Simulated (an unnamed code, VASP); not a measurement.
## Ga in VASP and in the unnamed code

```
Ga
1.0
    -2.61721    2.42092    1.44748
     2.42092   -2.61721    1.44748
     3.08588    3.08588   -1.80697
Ga
2
Direct
  0.98927 0.01073 0.00000
  0.76073 0.23927 0.50000
```

Alike in both runs: task single point; functional revPBE; k mesh 15 × 15 × 9; occupations fermi-dirac, width 0.1 eV; no spin polarisation.

```csv
,VASP,unnamed code
version,VASP 6.6.1,unnamed code
potentials or method,"VASP PAW PBE potentials, release 64 (Ga_d)","plane waves (420 eV) with PAW, scalar-relativistic"
plane-wave cutoff (eV),520,420
valence electrons in the cell,26,26
```

```csv
,VASP,unnamed code,unnamed code less VASP
pressure (GPa),-2.5,-2.6,-0.14
"traceless stress, the component that is largest in VASP (GPa)",-0.30,-0.30,-0.003
```

VASP's potentials were made for PBE, not for revPBE.

Time and hardware:

|  | VASP | unnamed code |
| --- | --- | --- |
| wall time | not given | 7.9 s |
| run on | 1 core | 2 threads |
| processor | Intel Xeon 8259CL | Intel Xeon 6975P-C (Granite Rapids) |
| launch command | `mpirun -np 1 vasp_std > vasp.out` | not recorded |

Each time is that of a single run on a shared host, so it is rough. A run may also have computed things that aren't shown. The unnamed code was a development build.
